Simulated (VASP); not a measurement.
# Os (Cmmm) in VASP: single point with PBE

Aim: the single point of Os with PBE.

Everything below comes from runs of VASP 6.6.1. Logs are shortened: lines on timing, memory, paths and dates and some standing lists are left out, and cuts for length are marked.

### 1 The cell of the first run

The typed cell holds 1 atom: a = 2.672 Å, b = 2.672 Å, c = 2.546 Å, α = 90.00°, β = 90.00°, γ = 119.94°.

The cell was generated, and may not be a known phase.

### 2 Single point, PBE

File INCAR:

```
ALGO     = Normal         # electronic algorithm
EDIFF    = 1E-6           # SCF threshold, eV
ENCUT    = 600            # plane-wave cutoff, eV
GGA      = PE             # functional
GGA_COMPAT= F            
ISIF     = 2              # what is computed and relaxed
ISMEAR   = 0              # smearing method
LASPH    = T              # aspherical terms in the spheres
LCHARG   = F              # write CHGCAR
LREAL    = F              # projectors in reciprocal space
LWAVE    = F              # write WAVECAR
NBANDS   = 10             # bands
NELM     = 120            # most SCF steps
PREC     = Accurate       # precision mode
SIGMA    = 0.1            # smearing width, eV
```

File KPOINTS:

```
k-points
0
Gamma
  8 8 6
```

File POSCAR:

```
Os
1.0
    1.3370741496     -2.3132419157      0.0000000000
    1.3370741496      2.3132419157      0.0000000000
    0.0000000000      0.0000000000      2.5459631175
Os
1
Direct
    0.0000000000      0.0000000000      0.5000000000
```

Potentials or basis: VASP PAW PBE potentials, release 64 (Os).

Run with:

```console
cat potpaw_PBE.64/Os/POTCAR > POTCAR
mpirun -np 1 vasp_std > vasp.out
```

OUTCAR:

```text
EDIFF = 1E-6
   ENCUT = 600
   GGA = PE
   ISIF = 2
   ISMEAR = 0
   LASPH = T
   LREAL = F
   NELM = 120
   PREC = Accurate

 ion  position               nearest neighbor table
   1  0.000  0.000  0.500-

  LATTYP: Found a base centered orthorhombic cell.
 ALAT       =     2.6741482992
 B/A-ratio  =     1.7300775102
 C/A-ratio  =     0.9520650438

  Lattice vectors:

 A1 = (   1.3370741496,  -2.3132419157,   0.0000000000)
 A2 = (   1.3370741496,   2.3132419157,   0.0000000000)
 A3 = (   0.0000000000,   0.0000000000,   2.5459631175)

Analysis of symmetry for initial positions (statically):
=====================================================================
 Subroutine PRICEL returns:
 Original cell was already a primitive cell.

 Routine SETGRP: Setting up the symmetry group for a
 base centered orthorhombic supercell.

 Subroutine GETGRP returns: Found  8 space group operations
 (whereof  8 operations were pure point group operations)
 out of a pool of  8 trial point group operations.

The static configuration has the point symmetry D_2h.

Analysis of symmetry for dynamics (positions and initial velocities):
=====================================================================
 Subroutine PRICEL returns:
 Original cell was already a primitive cell.

 Routine SETGRP: Setting up the symmetry group for a
 base centered orthorhombic supercell.

 Subroutine GETGRP returns: Found  8 space group operations
 (whereof  8 operations were pure point group operations)
 out of a pool of  8 trial point group operations.

The dynamic configuration has the point symmetry D_2h.

 Subroutine INISYM returns: Found  8 space group operations
 (whereof  8 operations are pure point group operations),
 and found     1 'primitive' translations

----------------------------------------------------------------------------------------

                                     Primitive cell

  volume of cell :      15.7492

  direct lattice vectors                    reciprocal lattice vectors
     1.337074150 -2.313241916  0.000000000     0.373950839 -0.216146870  0.000000000
     1.337074150  2.313241916  0.000000000     0.373950839  0.216146870  0.000000000
     0.000000000  0.000000000  2.545963117     0.000000000  0.000000000  0.392778667

  length of vectors
     2.671863665  2.671863665  2.545963117     0.431924414  0.431924414  0.392778667

  position of ions in fractional coordinates (direct lattice)
     0.000000000  0.000000000  0.500000000

  ion indices of the primitive-cell ions
   primitive index   ion index
                 1           1

[... 78 lines left out ...]
   ISYM   =      2    0-nonsym 1-usesym 2-fastsym
   POTIM  = 0.5000    time-step for ionic-motion
   TEBEG  =    0.0;   TEEND  =   0.0 temperature during run
   PSTRESS=    0.0 pullay stress
   NELECT =       8.0000    total number of electrons
   NUPDOWN=      -1.0000    fix difference up-down
   EMIN   =  10.00;   EMAX   =-10.00  energy-range for DOS
   EFERMI =   0.00;   METHOD = LEGACY
   ISMEAR =     0;   SIGMA  =   0.10  broadening in eV -4-tet -1-fermi 0-gaus
   EFERMI_NEDOS =   21; number of points for ismear=-14 and -15
   IALGO  =     38    algorithm
   IMIX   =      4    mixing-type and parameters
     AMIX     =   0.40;   BMIX     =  1.00
     AMIX_MAG =   1.60;   BMIX_MAG =  1.00
  volume/ion in A,a.u.               =      15.75       106.28
  Fermi-wavevector in a.u.,A,eV,Ry     =   1.306227  2.468411 23.214650  1.706229
  Thomas-Fermi vector in A             =   2.437043
   LORBIT       =      0    0 simple, 1 ext, 2 COOP (PROOUT), +10 PAW based schemes
   GGA     = PE    functional components
   LHFCALC =     F    Hartree Fock is set to
   AEXX    =    0.0000 exact exchange contribution
   IVDW    =     0    specifies the selected vdW correction
   LEPSILON=     F    determine dielectric tensor
   LRPA    =     F    only Hartree local field effects (RPA)
 non-spin polarized calculation
 Gauss-broadening in eV      SIGMA  =   0.10
  energy-cutoff  :      600.00
  volume of cell :       15.75
 maximum number of plane-waves:       550
 NGX is ok and might be reduce to    24

 number of electron       7.9999999 magnetization

 Free energy of the ion-electron system (eV)
  ---------------------------------------------------
  ext. energy  EPLUGINS =         0.00000000
  ---------------------------------------------------
  free energy    TOTEN  =       -10.03354854 eV

  energy without entropy =      -10.02524594  energy(sigma->0) =      -10.02939724

 E-fermi :   7.9162     XC(G=0): -13.2676

 val. band max:        7.9031539570   @ k =   0.3750   0.1250   0.1667
 cond. band min:       7.9220596110   @ k =   0.1250  -0.0000   0.3333
 fundamental gap:      0.0189056541
 Fermi energy:         7.9162100466

 k-point     1 :       0.0000    0.0000    0.0000
  band No.  band energies     occupation
      1      -2.0401      2.00000
      2       1.7046      2.00000
      3       5.3188      2.00000
      4       5.3455      2.00000
      5      10.3006      0.00000
      6      10.3051      0.00000
      7      22.4077      0.00000
      8      23.1306      0.00000
      9      29.2350      0.00000
     10      29.2624      0.00000
[... 287 lines left out ...]
 k-point    24 :       0.2500   -0.0000    0.1667
  band No.  band energies     occupation
      1       0.8093      2.00000
      2       3.2244      2.00000
      3       4.6697      2.00000
      4       7.5144      2.00000
      5       7.6587      1.99973
      6       8.9423      0.00000
      7      22.6060      0.00000
      8      22.9265      0.00000
      9      27.2303      0.00000
     10      28.2554      0.00000

 [... further k-points ...]

------------------------ aborting loop because EDIFF is reached ----------------------------------------

  FORCE on cell =-STRESS in cart. coord.  units (eV):
  Direction    XX          YY          ZZ          XY          YZ          ZX
  --------------------------------------------------------------------------------------
  -------------------------------------------------------------------------------------
  Total        0.0101333      0.0305726     -0.0111098      0.0000000      0.0000000      0.0000000
  in kB        1.0308680      3.1101700     -1.1302046      0.0000000      0.0000000      0.0000000
  external PRESSURE =       1.0036111 kB  Pullay stress =       0.0000000 kB

 VOLUME and BASIS-vectors are now :
 -----------------------------------------------------------------------------
  energy-cutoff  :      600.00
  volume of cell :       15.75
      direct lattice vectors                 reciprocal lattice vectors
     1.337074150 -2.313241916  0.000000000     0.373950839 -0.216146870  0.000000000
     1.337074150  2.313241916  0.000000000     0.373950839  0.216146870  0.000000000
     0.000000000  0.000000000  2.545963117     0.000000000  0.000000000  0.392778667

 POSITION                                       TOTAL-FORCE (eV/Angst)
 -----------------------------------------------------------------------------------
      0.00000      0.00000      1.27298         0.000000      0.000000      0.000000
 -----------------------------------------------------------------------------------
    total drift:                               -0.000000      0.000000     -0.000000

  FREE ENERGIE OF THE ION-ELECTRON SYSTEM (eV)
  ---------------------------------------------------
  free  energy   TOTEN  =       -10.0335485361 eV

  energy  without entropy=      -10.0252459411  energy(sigma->0) =      -10.02939724
```

OSZICAR:

```text
N       E                     dE             d eps       ncg     rms          rms(c)
DAV:   1     0.333585519523E+02    0.33359E+02   -0.43646E+03  1704   0.839E+02
DAV:   2    -0.927132765961E+01   -0.42630E+02   -0.39517E+02  1718   0.189E+02
DAV:   3    -0.105456606608E+02   -0.12743E+01   -0.12576E+01  1986   0.305E+01
DAV:   4    -0.105491854816E+02   -0.35248E-02   -0.35241E-02  1950   0.181E+00
DAV:   5    -0.105491976900E+02   -0.12208E-04   -0.12209E-04  1898   0.959E-02    0.132E+01
DAV:   6    -0.101379154847E+02    0.41128E+00   -0.52577E-01  2256   0.549E+00    0.611E+00
DAV:   7    -0.100369618877E+02    0.10095E+00   -0.31138E-01  2268   0.395E+00    0.730E-01
DAV:   8    -0.100335925304E+02    0.33694E-02   -0.49280E-03  1784   0.668E-01    0.647E-02
DAV:   9    -0.100335473062E+02    0.45224E-04   -0.93495E-05  1912   0.760E-02    0.455E-02
DAV:  10    -0.100335508329E+02   -0.35266E-05   -0.88069E-06  1916   0.183E-02    0.565E-03
DAV:  11    -0.100335486667E+02    0.21662E-05   -0.69616E-07  1044   0.868E-03    0.107E-03
DAV:  12    -0.100335485361E+02    0.13060E-06   -0.25831E-08   926   0.154E-03
   1 F= -.10033549E+02 E0= -.10029397E+02  d E =-.830259E-02
```

Run time: 15 s. Hardware: 1 thread of Intel Xeon (Emerald Rapids), shared host; peak memory 0.15 GiB.

What came out:

* Free energy: -10.0335 eV
* Pressure: 0.1 GPa
* Band gap on the k mesh: zero (bands 4 and 5 overlap by 4.21 eV)

Caveat: the k points lie up to 0.41 Å⁻¹ apart, too coarse for converged energies and pressures of a metal; spin-orbit coupling is left out, which moves the levels of the heavy elements.
